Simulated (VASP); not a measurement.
## InSb2As3: relaxation of cell and atoms with PBE

The system is InSb2As3.

```
In Sb As
1.0
     6.95162    0.00000    0.00000
    -3.47581    6.02028    0.00000
     0.00000    0.00000    4.04299
In Sb As
1 2 3
Direct
  0.00000 0.00000 0.50000
  0.33333 0.66667 0.00000
  0.66667 0.33333 0.00000
  0.50000 0.00000 0.50000
  0.00000 0.50000 0.50000
  0.50000 0.50000 0.50000
```

The cell was generated, and may not be a known phase.

```
Program                : VASP 6.6.1
Task                   : relaxation of cell and atoms
Functional             : PBE
Potentials or basis    : VASP PAW PBE potentials, release 64 (In_d, Sb, As)
Cutoff                 : 600 eV
k mesh                 : 6 × 6 × 10
Occupations            : gaussian, width 0.1 eV
Spin                   : no spin polarisation
Dipole correction      : no
Further INCAR settings : ALGO = Normal; EDIFF = 1e-07; IBRION = 2; EDIFFG = -0.01; NSW = 100; ISIF = 3
```

```
Relaxed volume                        : 28.96 Å³/atom
Relaxed cell                          : a = 7.161 Å, b = 7.161 Å, c = 3.913 Å, α = 90.00°, β = 90.00°, γ = 120.00°
Space group after relaxing (to 0.1 Å) : P6/mmm (No. 191)
Energy gained by relaxing             : 10.5 meV/atom
Ionic steps                           : 7
Pressure after relaxing               : 0.0 GPa
Band gap on the k mesh                : zero (bands 19 and 20 overlap by 0.93 eV)
```

The path:
| step | energy change (eV) | largest force (eV/Å) | pressure (GPa) | volume (Å³) |
| --- | --- | --- | --- | --- |
| 1 | 0.0000 | 0.0000 | 0.90 | 169.20 |
| 2 | -0.0331 | 0.0000 | -0.08 | 173.10 |
| 3 | -0.0406 | 0.0000 | -0.76 | 176.16 |
| 4 | -0.0605 | 0.0000 | -0.38 | 175.29 |
| 5 | -0.0619 | 0.0000 | -0.27 | 175.02 |
| 6 | -0.0620 | 0.0000 | -0.24 | 174.95 |
| 7 | -0.0628 | 0.0000 | 0.04 | 173.78 |

Final structure:
```yaml
crystal:
  lattice:
    - [7.16098, 0.00000, 0.00000]
    - [-3.58049, 6.20159, 0.00000]
    - [0.00000, 0.00000, 3.91324]
  atoms:
    - { symbol: In, position: [0.00000, 0.00000, 0.50000] }
    - { symbol: Sb, position: [0.33333, 0.66667, 0.00000] }
    - { symbol: Sb, position: [0.66667, 0.33333, 0.00000] }
    - { symbol: As, position: [0.50000, 0.00000, 0.50000] }
    - { symbol: As, position: [0.00000, 0.50000, 0.50000] }
    - { symbol: As, position: [0.50000, 0.50000, 0.50000] }
```

Levels at points of the mesh, in eV from the Fermi level:
```
           k point  band 15  band 16  band 17  band 18  band 19  band 20  band 21  band 22  band 23
(0.00, 0.00, 0.00)    -0.80    -0.80    -0.16    -0.16     0.06     0.46     0.61     0.63     0.63
(0.50, 0.00, 0.00)    -1.95    -1.93    -1.91    -0.17     0.01     0.04     1.16     1.24     2.50
(0.00, 0.00, 0.50)    -2.65    -2.65    -0.77    -0.77    -0.19     0.56     0.56     0.95     1.05
(0.50, 0.00, 0.50)    -3.20    -2.11    -1.45    -1.13    -0.26    -0.20    -0.06     0.82     2.28
```

Wall time 8.8 min on 1 thread of Intel(R) Xeon(R) 6975P-C (Granite Rapids), with other jobs on the host, peak memory 0.48 GiB.

Caveat: spin-orbit coupling is left out, which moves the levels of the heavy elements.
